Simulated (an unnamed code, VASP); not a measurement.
**One calculation of Zn, two programs**

File INCAR:

```
SYSTEM = Zn
ALGO     = Normal         ! electronic algorithm
EDIFF    = 1E-6           ! SCF threshold, eV
ENCUT    = 520            ! plane-wave cutoff, eV
GGA      = CA             ! functional
ISIF     = 2              ! what is computed and relaxed
ISMEAR   = -1             ! smearing method
LASPH    = .True.         ! aspherical terms in the spheres
LCHARG   = .True.         ! write CHGCAR
LELF     = .True.         ! ELF
LREAL    = .False.        ! projectors in reciprocal space
LVHAR    = .True.       
LWAVE    = .False.        ! write WAVECAR
NBANDS   = 25             ! bands
NELM     = 80             ! most SCF steps
PREC     = Accurate       ! precision mode
SIGMA    = 0.1            ! smearing width, eV
```

The input KPOINTS:

```
k-points
0
Gamma
  10 10 14
  0 0 0
```

File POSCAR:

```
Zn
1.0
    4.2305594606      0.0000000000      0.0000000000
   -2.1152797303      3.6637719651      0.0000000000
    0.0000000000      0.0000000000      2.5768974339
Zn
3
Direct
    1.0000000000      1.0000000000      0.0000000000
    0.3333333333      0.6666666667      0.5000000000
    0.6666666667      0.3333333333      0.5000000000
```

Input for the unnamed code:

```yaml
crystal:
  lattice:
    - [4.2305594606, 0.0, 0.0]
    - [-2.1152797303, 3.6637719651, 0.0]
    - [0.0, 0.0, 2.5768974339]
  atoms:
    - { symbol: Zn, position: [1.0, 1.0, 0.0] }
    - { symbol: Zn, position: [0.3333333333, 0.6666666667, 0.5] }
    - { symbol: Zn, position: [0.6666666667, 0.3333333333, 0.5] }
hamiltonian:
  xc: lda
  pseudopotentials:
    kind: paw
    paw:
      Zn: "pseudopotentials/Zn.paw"
basis:
  ecutwfc: 420
  fft_grid_basis: typed
kpoints:
  mp_grid: { grid: [10, 10, 14], shift: [0, 0, 0] }
magnetization:
  spin_polarized: false
scf:
  occupations: { method: fermi_dirac, width: 0.1 }
  lower_state_search: "off"
output:
  stress: true
  write_density: true
  write_potential: true
  elf: true
  volumetric_format: npy
```

Alike in both runs: task single point; functional LDA; k mesh 10 × 10 × 14; occupations fermi-dirac, width 0.1 eV; no spin polarisation.

|  | VASP | unnamed code |
| --- | --- | --- |
| version | VASP 6.6.1 | unnamed code |
| potentials or method | VASP PAW LDA potentials, release 64 (Zn), cutoff 520 eV | plane waves (420 eV) with PAW, scalar-relativistic |
| valence electrons in the cell | 36 | 36 |

|  | VASP | unnamed code | unnamed code less VASP |
| --- | --- | --- | --- |
| pressure (GPa) | 4.9 | 4.1 | -0.73 |
| traceless stress, the component that is largest in VASP (GPa) | 0.68 | 0.69 | +0.014 |

LDA's correlation is that of Perdew and Zunger in VASP and of Perdew and Wang (1992) in the unnamed code.
